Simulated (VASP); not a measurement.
# LiTi12 (a cell with a defect) in VASP: a series of runs

LiTi12 (a cell with a defect) is run at these levels: LDA; tasks: relaxation of the atoms.

All numbers are computed with VASP 6.6.1; they aren't measurements. Logs are shortened: lines on timing, memory, paths and dates and some standing lists are left out, and cuts for length are marked.

**1. The cell of the first run**

The cell holds a defect, 13 atoms: a = 5.900 Å, b = 8.850 Å, c = 4.685 Å, α = 90.00°, β = 90.00°, γ = 120.00°.

**2. Relaxation of the atoms, LDA**

Input file INCAR:

```
SYSTEM = LiTi12
PREC = Accurate
ENCUT = 520
EDIFF = 1E-6
ISMEAR = -1
SIGMA = 0.15
LREAL = .False.
LASPH = .True.
NELM = 100
ALGO = Normal
ISIF = 2
LWAVE = .False.
LCHARG = .False.
IBRION = 2
NSW = 80
EDIFFG = -0.03
KPAR = 4
```

Input file KPOINTS:

```
Automatic mesh
0
Gamma
  3 2 4
  0 0 0
```

Input file POSCAR:

```
LiTi12
1.0
    5.9000000000      0.0000000000      0.0000000000
   -4.4250000000      7.6643250000      0.0000000000
    0.0000000000      0.0000000000      4.6846000000
Ti Li
12 1
Direct
    0.0000000000      0.0000000000      0.0000000000
    0.1666667000      0.2222222000      0.5000000000
    0.0000000000      0.3333333000      0.0000000000
    0.1666667000      0.5555556000      0.5000000000
    0.0000000000      0.6666667000      0.0000000000
    0.1666667000      0.8888889000      0.5000000000
    0.5000000000      0.0000000000      0.0000000000
    0.6666667000      0.2222222000      0.5000000000
    0.5000000000      0.3333333000      0.0000000000
    0.6666667000      0.5555556000      0.5000000000
    0.5000000000      0.6666667000      0.0000000000
    0.6666667000      0.8888889000      0.5000000000
    0.1620806000      0.5514150000      0.9063857000
```

Potentials or basis: VASP PAW LDA potentials, release 64 (Ti_sv, Li_sv).

Run with:

```console
> cat potpaw_LDA.64/Ti_sv/POTCAR potpaw_LDA.64/Li_sv/POTCAR > POTCAR
> mpirun -np 4 vasp_std > vasp.out
```

OUTCAR:

```text
SYSTEM = LiTi12
   PREC = Accurate
   ENCUT = 520
   EDIFF = 1E-6
   ISMEAR = -1
   LREAL = .False.
   LASPH = .True.
   NELM = 100
   ISIF = 2
   IBRION = 2
   NSW = 80
   EDIFFG = -0.03

 ion  position               nearest neighbor table
   1  0.000  0.000  0.000-  12 2.90  12 2.90   2 2.90   2 2.90   6 2.90   6 2.90
   2  0.167  0.222  0.500-   9 2.90   9 2.90   1 2.90   1 2.90   3 2.90   3 2.90
   3  0.000  0.333  0.000-  13 1.73   8 2.90   8 2.90   2 2.90   2 2.90   4 2.90   4 2.90
   4  0.167  0.556  0.500-  13 1.90  11 2.90  11 2.90   5 2.90   5 2.90   3 2.90   3 2.90
   5  0.000  0.667  0.000-  13 1.77  10 2.90  10 2.90   6 2.90   6 2.90   4 2.90   4 2.90
   6  0.167  0.889  0.500-   7 2.90   7 2.90   5 2.90   5 2.90   1 2.90   1 2.90
   7  0.500  0.000  0.000-   6 2.90   6 2.90   8 2.90   8 2.90  12 2.90  12 2.90
   8  0.667  0.222  0.500-   3 2.90   3 2.90   7 2.90   7 2.90   9 2.90   9 2.90
   9  0.500  0.333  0.000-   2 2.90   2 2.90   8 2.90   8 2.90  10 2.90  10 2.90
  10  0.667  0.556  0.500-   5 2.90   5 2.90  11 2.90  11 2.90   9 2.90   9 2.90
  11  0.500  0.667  0.000-  13 1.78   4 2.90   4 2.90  12 2.90  12 2.90  10 2.90  10 2.90
  12  0.667  0.889  0.500-   1 2.90   1 2.90  11 2.90  11 2.90   7 2.90   7 2.90
  13  0.162  0.551  0.906-   3 1.73   5 1.77  11 1.78   4 1.90

  LATTYP: Found a simple monoclinic cell.
 ALAT       =     5.9000000000
 B/A-ratio  =     0.7940000000
 C/A-ratio  =     1.3228756849
 COS(beta)  =    -0.1889822323

  Lattice vectors:

 A1 = (   5.9000000000,   0.0000000000,   0.0000000000)
 A2 = (   0.0000000000,   0.0000000000,   4.6846000000)
 A3 = (  -1.4750000000,  -7.6643250000,   0.0000000000)

Analysis of symmetry for initial positions (statically):
=====================================================================
 Subroutine PRICEL returns:
 Original cell was already a primitive cell.

 Routine SETGRP: Setting up the symmetry group for a
 simple monoclinic supercell.

 Subroutine GETGRP returns: Found  1 space group operations
 (whereof  1 operations were pure point group operations)
 out of a pool of  4 trial point group operations.

The static configuration has the point symmetry C_1 .

Analysis of symmetry for dynamics (positions and initial velocities):
=====================================================================
 Subroutine PRICEL returns:
 Original cell was already a primitive cell.

 Routine SETGRP: Setting up the symmetry group for a
 simple monoclinic supercell.

 Subroutine GETGRP returns: Found  1 space group operations
 (whereof  1 operations were pure point group operations)
 out of a pool of  4 trial point group operations.

The dynamic configuration has the point symmetry C_1 .

 Subroutine INISYM returns: Found  1 space group operations
 (whereof  1 operations are pure point group operations),
 and found     1 'primitive' translations

----------------------------------------------------------------------------------------

                                     Primitive cell

  volume of cell :     211.8354

  direct lattice vectors                    reciprocal lattice vectors
     5.900000000  0.000000000  0.000000000     0.169491525  0.097855976  0.000000000
    -4.425000000  7.664325000  0.000000000     0.000000000  0.130474634  0.000000000
     0.000000000  0.000000000  4.684600000     0.000000000  0.000000000  0.213465397

  length of vectors
     5.900000000  8.850000153  4.684600000     0.195711955  0.130474634  0.213465397

  position of ions in fractional coordinates (direct lattice)
     0.000000000  0.000000000  0.000000000
     0.166666700  0.222222200  0.500000000
     0.000000000  0.333333300  0.000000000
     0.166666700  0.555555600  0.500000000
     0.000000000  0.666666700  0.000000000
     0.166666700  0.888888900  0.500000000
     0.500000000  0.000000000  0.000000000
     0.666666700  0.222222200  0.500000000
     0.500000000  0.333333300  0.000000000
     0.666666700  0.555555600  0.500000000
     0.500000000  0.666666700  0.000000000
     0.666666700  0.888888900  0.500000000
     0.162080600  0.551415000  0.906385700

  ion indices of the primitive-cell ions
   primitive index   ion index
                 1           1
                 2           2
[... 54 lines left out ...]

 Found     14 irreducible k-points:

 Following reciprocal coordinates:
            Coordinates               Weight
  0.000000  0.000000  0.000000      1.000000
  0.333333 -0.000000  0.000000      2.000000
  0.000000  0.500000  0.000000      1.000000
  0.333333  0.500000  0.000000      2.000000
  0.000000  0.000000  0.250000      2.000000
  0.333333 -0.000000  0.250000      2.000000
 -0.333333  0.000000  0.250000      2.000000
  0.000000  0.500000  0.250000      2.000000
  0.333333  0.500000  0.250000      2.000000
 -0.333333  0.500000  0.250000      2.000000
  0.000000  0.000000  0.500000      1.000000
  0.333333 -0.000000  0.500000      2.000000
  0.000000  0.500000  0.500000      1.000000
  0.333333  0.500000  0.500000      2.000000
   k-points           NKPTS =     14   k-points in BZ     NKDIM =     14   number of bands    NBANDS=     88
   number of dos      NEDOS =    301   number of ions     NIONS =     13
   total plane-waves  NPLWV = 120960
   dimension x,y,z NGX =    48 NGY =   70 NGZ =   36
   dimension x,y,z NGXF=    96 NGYF=  140 NGZF=   72
   ions per type =              12   1
   NGX,Y,Z   is equivalent  to a cutoff of  13.53, 13.15, 12.78 a.u.
   NGXF,Y,Z  is equivalent  to a cutoff of  27.05, 26.30, 25.55 a.u.
 SYSTEM =  LiTi12
   PREC   = accura    normal or accurate (medium, high low for compatibility)
   ISTART =      0    job   : 0-new  1-cont  2-samecut
   ICHARG =      2    charge: 1-file 2-atom 10-const
   ISPIN  =      1    spin polarized calculation?
   LNONCOLLINEAR =      F non collinear calculations
   LSORBIT =      F    spin-orbit coupling
   LASPH  =      T    aspherical Exc in radial PAW
   ENCUT  =  520.0 eV  38.22 Ry    6.18 a.u.  10.97 16.46  8.71*2*pi/ulx,y,z
   NELM   =    100;   NELMIN=  2; NELMDL= -5     # of ELM steps
   EDIFF  = 0.1E-05   stopping-criterion for ELM
   LREAL  =      F    real-space projection
   EDIFFG = -.3E-01   stopping-criterion for IOM
   NSW    =     80    number of steps for IOM
   IBRION =      2    ionic relax: 0-MD 1-quasi-New 2-CG
   NFREE  =      1    steps in history (QN), initial steepest desc. (CG)
   ISIF   =      2    stress and relaxation
   ISYM   =      2    0-nonsym 1-usesym 2-fastsym
   POTIM  = 0.5000    time-step for ionic-motion
   TEBEG  =    0.0;   TEEND  =   0.0 temperature during run
   PSTRESS=    0.0 pullay stress
   NELECT =     147.0000    total number of electrons
   NUPDOWN=      -1.0000    fix difference up-down
   EMIN   =  10.00;   EMAX   =-10.00  energy-range for DOS
   EFERMI =   0.00;   METHOD = LEGACY
   ISMEAR =    -1;   SIGMA  =   0.15  broadening in eV -4-tet -1-fermi 0-gaus
   EFERMI_NEDOS =   21; number of points for ismear=-14 and -15
   IALGO  =     38    algorithm
   IMIX   =      4    mixing-type and parameters
     AMIX     =   0.40;   BMIX     =  1.00
     AMIX_MAG =   1.60;   BMIX_MAG =  1.00
  volume/ion in A,a.u.               =      16.30       109.96
  Fermi-wavevector in a.u.,A,eV,Ry     =   1.449376  2.738924 28.581642  2.100691
  Thomas-Fermi vector in A             =   2.567110
   LORBIT       =      0    0 simple, 1 ext, 2 COOP (PROOUT), +10 PAW based schemes
   GGA     = CA    functional components
   LHFCALC =     F    Hartree Fock is set to
   AEXX    =    0.0000 exact exchange contribution
   IVDW    =     0    specifies the selected vdW correction
   LEPSILON=     F    determine dielectric tensor
   LRPA    =     F    only Hartree local field effects (RPA)
 conjugate gradient relaxation of ions
 non-spin polarized calculation
  energy-cutoff  :      520.00
  volume of cell :      211.84
 maximum number of plane-waves:      5706
 NGX is ok and might be reduce to    48

--------------------------------------- Ionic step        1  -------------------------------------------

 number of electron     147.0000000 magnetization

 Free energy of the ion-electron system (eV)
  ---------------------------------------------------
  ext. energy  EPLUGINS =         0.00000000
  ---------------------------------------------------
  free energy    TOTEN  =       -97.85348630 eV

  energy without entropy =      -96.49687562  energy(sigma->0) =      -97.17518096

------------------------ aborting loop because EDIFF is reached ----------------------------------------

  FORCE on cell =-STRESS in cart. coord.  units (eV):
  Direction    XX          YY          ZZ          XY          YZ          ZX
  --------------------------------------------------------------------------------------
  -------------------------------------------------------------------------------------
  Total       -2.3397046     -1.5673726     -3.4127829     -0.0710075     -0.2481203     -0.0594165
  in kB      -17.6959212    -11.8545317    -25.8119498     -0.5370521     -1.8766120     -0.4493856
  external PRESSURE =     -18.4541342 kB  Pullay stress =       0.0000000 kB
[... 122 lines left out ...]
  FREE ENERGIE OF THE ION-ELECTRON SYSTEM (eV)
  ---------------------------------------------------
  free  energy   TOTEN  =      -101.5355626388 eV

  energy  without entropy=     -100.1932685816  energy(sigma->0) =     -100.86441561

[... ionic steps 4 to 35 ...]

--------------------------------------- Ionic step       36  -------------------------------------------

 number of electron     147.0000005 magnetization

------------------------ aborting loop because EDIFF is reached ----------------------------------------
[... 89 lines left out ...]
--------------------------------------- Ionic step       38  -------------------------------------------

 number of electron     147.0000004 magnetization

 Free energy of the ion-electron system (eV)
  ---------------------------------------------------
  ext. energy  EPLUGINS =         0.00000000
  ---------------------------------------------------
  free energy    TOTEN  =      -102.95890471 eV

  energy without entropy =     -101.64319897  energy(sigma->0) =     -102.30105184

 E-fermi :   7.9817     XC(G=0): -11.7815

 val. band max:        7.9810052821   @ k =   0.3333  -0.0000   0.2500
 cond. band min:       7.9836070820   @ k =   0.3333   0.5000   0.2500
 fundamental gap:      0.0026017999
 Fermi energy:         7.9817255569

 k-point     1 :       0.0000    0.0000    0.0000
  band No.  band energies     occupation
      1     -47.9767      2.00000
      2     -47.8805      2.00000
      3     -47.8736      2.00000
      4     -47.7808      2.00000
      5     -47.7621      2.00000
      6     -47.7568      2.00000
[... 1221 lines left out ...]
     84       8.9920      0.00237
     85       9.0998      0.00116
 [bands above 85 left out]

------------------------ aborting loop because EDIFF is reached ----------------------------------------

  FORCE on cell =-STRESS in cart. coord.  units (eV):
  Direction    XX          YY          ZZ          XY          YZ          ZX
  --------------------------------------------------------------------------------------
  -------------------------------------------------------------------------------------
  Total       -6.6125780     -4.6881449      0.7119173      0.8026967     -1.9147436     -0.6260359
  in kB      -50.0130053    -35.4579129      5.3844545      6.0710476    -14.4818074     -4.7349060
  external PRESSURE =     -26.6954879 kB  Pullay stress =       0.0000000 kB
[... 28 lines left out ...]
  FREE ENERGIE OF THE ION-ELECTRON SYSTEM (eV)
  ---------------------------------------------------
  free  energy   TOTEN  =      -102.9589047086 eV

  energy  without entropy=     -101.6431989695  energy(sigma->0) =     -102.30105184

 reached required accuracy - stopping structural energy minimisation
```

It took 35 min on 4 MPI ranks of Intel Xeon 6975P-C (Granite Rapids), shared host; peak memory 0.38 GiB.

Results:

| Property | Result |
| --- | --- |
| Free energy | -102.9589 eV |
| Energy gained by relaxing | 392.7 meV/atom |
| Ionic steps | 38 |
| Largest force after relaxing | 0.026 eV/Å |
| Band gap on the k mesh | zero (an odd number of electrons rules out a gap without spin polarisation) |

Forces on the atoms (eV/Å):
```
Ti   0.001  0.009  0.001
Ti  -0.008  0.014  0.007
Ti  -0.011 -0.006  0.012
Ti  -0.007 -0.004  0.005
Ti   0.000  0.006 -0.002
Ti   0.012  0.008  0.008
Ti   0.025  0.006 -0.004
Ti  -0.009 -0.016  0.008
Ti   0.005  0.015  0.002
Ti  -0.011 -0.008 -0.018
Ti  -0.007  0.001 -0.007
Ti   0.014 -0.018 -0.006
Li  -0.005 -0.006 -0.007
```

The path:
| step | energy change (eV) | largest force (eV/Å) | pressure (GPa) |
| --- | --- | --- | --- |
| 1 | 0.0000 | 5.2471 | -1.85 |
| 2 | -3.1117 | 2.1201 | -2.59 |
| 3 | -3.6821 | 1.0115 | -1.64 |
| 4 | -3.6826 | 1.0106 | -1.58 |
| 5 | -3.9540 | 1.1268 | -1.89 |
| 6 | -4.2238 | 1.2949 | -2.12 |
| 7 | -4.3909 | 0.4575 | -2.26 |
| 8 | -4.4009 | 0.5458 | -2.27 |
| 9 | -4.4904 | 0.3588 | -2.29 |
| 10 | -4.5123 | 0.3584 | -2.26 |
| 11 | -4.5470 | 0.2210 | -2.44 |
| 12 | -4.5554 | 0.2369 | -2.56 |
| 13 | -4.5810 | 0.2135 | -2.63 |
| 14 | -4.5991 | 0.3559 | -2.73 |
| 15 | -4.6186 | 0.3161 | -2.75 |
| 16 | -4.6547 | 0.3688 | -2.78 |
| 17 | -4.6163 | 0.8630 | -2.73 |
| 18 | -4.6596 | 0.4037 | -2.79 |
| 19 | -4.6791 | 0.4041 | -2.78 |
| 20 | -4.7287 | 0.4254 | -2.78 |
| 21 | -4.7413 | 0.6327 | -2.71 |
| 22 | -4.7545 | 0.5157 | -2.76 |
| 23 | -4.8042 | 0.4386 | -2.78 |
| 24 | -4.8880 | 0.5253 | -2.74 |
| 25 | -4.8912 | 0.5711 | -2.69 |
| 26 | -4.9620 | 0.2763 | -2.74 |
| 27 | -4.9828 | 0.3133 | -2.72 |
| 28 | -5.0276 | 0.2170 | -2.73 |
| 29 | -5.0472 | 0.3099 | -2.72 |
| 30 | -5.0771 | 0.1646 | -2.69 |
| 31 | -5.0813 | 0.1655 | -2.66 |
| 32 | -5.0924 | 0.1143 | -2.68 |
| 33 | -5.0945 | 0.1129 | -2.68 |
| 34 | -5.1012 | 0.0632 | -2.67 |
| 35 | -5.1017 | 0.0770 | -2.66 |
| 36 | -5.1041 | 0.0477 | -2.66 |
| 37 | -5.1042 | 0.0579 | -2.66 |
| 38 | -5.1054 | 0.0263 | -2.67 |

Final structure:
```
Ti Li
1.0
     5.90000    0.00000    0.00000
    -4.42500    7.66432    0.00000
     0.00000    0.00000    4.68460
Ti Li
12 1
Direct
  0.02606 0.01631 0.02131
  0.19446 0.22235 0.55733
  0.94484 0.27742 0.16876
  0.23385 0.62854 0.35320
  0.98541 0.67996 0.96329
  0.14602 0.88748 0.50181
  0.47334 0.98149 0.03429
  0.62692 0.21175 0.57893
  0.50205 0.34693 0.04586
  0.67591 0.55766 0.47850
  0.55638 0.69556 0.94799
  0.70050 0.92626 0.49366
  0.09633 0.45302 0.76145
```

Caveat: the k points lie up to 0.41 Å⁻¹ apart, too coarse for converged energies and pressures of a metal; the cutoff is under 1.25 times the usual one of these potentials, so pressure, stress and relaxed cells hold a basis-set (Pulay) error.

(Part 1 of 2 ends here.)
